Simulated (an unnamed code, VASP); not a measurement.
## BaTiO3: VASP beside the unnamed code

The input INCAR:

```
SYSTEM = BaTiO3
PREC = Accurate ; ENCUT = 520
EDIFF = 1E-6 ; ISMEAR = 0
SIGMA = 0.02 ; LREAL = .FALSE.
LASPH = .TRUE. ; NELM = 80
ALGO = Normal ; ISIF = 2
LWAVE = .FALSE. ; LCHARG = .FALSE.
GGA = PE ; NBANDS = 28
```

KPOINTS

```
Automatic mesh
0
G
  8 8 8
  0 0 0
```

File POSCAR:

```
BaTiO3
1.0
    4.0192509343      0.0000000000      0.0000000000
    0.0000000000      4.0192509343      0.0000000000
    0.0000000000      0.0000000000      3.9388659156
Ba Ti O
1 1 3
Direct
    0.5000000000      0.5000000000      0.5000000000
    0.0000000000      0.0000000000      0.0000000000
    0.5000000000      0.0000000000      0.0000000000
    0.0000000000      0.5000000000      0.0000000000
    0.0000000000      0.0000000000      0.5000000000
```

Input for the unnamed code:

```yaml
crystal:
  lattice:
    - [4.0192509343, 0.0, 0.0]
    - [0.0, 4.0192509343, 0.0]
    - [0.0, 0.0, 3.9388659156]
  atoms:
    - { symbol: Ba, position: [0.5, 0.5, 0.5] }
    - { symbol: Ti, position: [0.0, 0.0, 0.0] }
    - { symbol: O, position: [0.5, 0.0, 0.0] }
    - { symbol: O, position: [0.0, 0.5, 0.0] }
    - { symbol: O, position: [0.0, 0.0, 0.5] }
basis:
  ecutwfc: 420
kpoints:
  mp_grid: { grid: [8, 8, 8] }
hamiltonian:
  xc: pbe
scf:
  occupations: { method: gaussian, width: 0.02 }
output:
  forces: true
  stress: true
  eigenvalues: true
```

Change from the starting cell: strain along c alone, the other axes held, atoms relaxed: -2.0 %.

Alike in both runs: task single point; functional PBE; k mesh 8 × 8 × 8; occupations gaussian, width 0.02 eV; no spin polarisation.

|  | VASP | unnamed code |
| --- | --- | --- |
| version | VASP 6.6.1 | unnamed code |
| potentials or method | VASP PAW PBE potentials, release 64 (Ba_sv, Ti_sv, O) | scalar-relativistic, plane waves, PAW |
| plane-wave cutoff (eV) | 520 | 420 |
| valence electrons in the cell | 40 | 40 |

```csv
,VASP,unnamed code,unnamed code less VASP
gap on the k mesh at the Fermi level (eV),1.72,1.78,+0.067
least direct gap on the mesh (eV),1.86,1.89,+0.029
pressure (GPa),5.4,3.5,-1.84
"traceless stress, the component that is largest in VASP (GPa)",2.82,2.73,-0.091
```

Spin-orbit coupling is off throughout.

Time and hardware:

|  | VASP | unnamed code |
| --- | --- | --- |
| wall time | not given | 6 s |
| run on | 1 core | 1 thread |
| processor | AMD EPYC 9R14 (Zen 4) | Arm Neoverse V2 |
| launch command | `mpirun -np 1 vasp_std > vasp.out` | `dft run input.yaml --threads 1 --pin off --max-ram 2560MiB --backend cpu --events-out ev --progress --plain --runs-dir out` |

Each time is that of a single run on a shared host, so it is rough. A run may also have computed things that aren't shown. The unnamed code was a development build.
